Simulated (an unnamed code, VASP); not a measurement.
One calculation of Ag, two programs

POSCAR

```
Ag
1.0
    2.9855327220      0.0000000000      0.0000000000
   -1.4927663610      2.5855471811      0.0000000000
    0.0000000000      0.0000000000      4.4911256488
Ag
2
Direct
    0.3333333333      0.6666666667      0.2500000000
    0.6666666667      0.3333333333      0.7500000000
```

File INCAR.step1:

```
SYSTEM = Ag
PREC = Accurate
ENCUT = 520
ISMEAR = 0
SIGMA = 0.15
LREAL = .FALSE.
LASPH = .TRUE.
NELM = 100
NBANDS = 18
GGA = PE
ALGO = Normal
EDIFF = 1E-4
LWAVE = .TRUE.
LCHARG = .FALSE.
```

INCAR.step2

```
SYSTEM = Ag
PREC = Accurate
ENCUT = 520
EDIFF = 1E-6
ISMEAR = 0
SIGMA = 0.15
LREAL = .FALSE.
LASPH = .TRUE.
NELM = 100
ALGO = Normal
ISIF = 2
LWAVE = .FALSE.
LCHARG = .FALSE.
METAGGA = R2SCAN
LMIXTAU = .TRUE.
NBANDS = 18
ISTART = 1
```

The input KPOINTS:

```
Automatic mesh
0
G
  24 24 14
  0 0 0
```

Input for the unnamed code:

```yaml
crystal:
  lattice:
    - [2.985532722, 0.0, 0.0]
    - [-1.492766361, 2.5855471811, 0.0]
    - [0.0, 0.0, 4.4911256488]
  atoms:
    - { symbol: Ag, position: [0.3333333333, 0.6666666667, 0.25] }
    - { symbol: Ag, position: [0.6666666667, 0.3333333333, 0.75] }
basis:
  ecutwfc: 500
kpoints:
  mp_grid: { grid: [24, 24, 14] }
hamiltonian:
  xc: r2scan
scf:
  occupations: { method: gaussian, width: 0.15 }
output:
  forces: true
  stress: true
  eigenvalues: true
```

Alike in both runs: task single point; functional r2SCAN; k mesh 24 × 24 × 14; occupations gaussian, width 0.15 eV; no spin polarisation.

```csv
,VASP,unnamed code
version,VASP 6.6.1,unnamed code
potentials or method,"VASP PAW PBE potentials, release 64 (Ag)","scalar-relativistic, plane waves, PAW"
plane-wave cutoff (eV),520,500
valence electrons in the cell,22,38
```

|  | VASP | unnamed code | unnamed code less VASP |
| --- | --- | --- | --- |
| gap on the k mesh at the Fermi level (eV) | none | none | - |
| pressure (GPa) | 1.0 | 0.8 | -0.14 |
| traceless stress, the component that is largest in VASP (GPa) | 4.83 | 4.75 | -0.085 |

VASP's potentials were made for PBE, not for r2SCAN. A gap of «none» marks a metal or a gap that the smearing closes. VASP's potentials hold 22 valence electrons a cell and the unnamed code's 38, so a difference there can come from the potentials and not from the codes.

How long it took:

- unnamed code: 22 s of wall time on 1 thread of an Intel Xeon Platinum 8488C (Sapphire Rapids), started by `dft run input.yaml --threads 1 --pin off --max-ram 2560MiB --backend cpu --events-out ev --progress --plain --runs-dir out`.

Each run was timed once on a host shared with other jobs, which can slow it. A time includes anything else that the run computed. The unnamed code was a development build. These times show the scale of the cost.
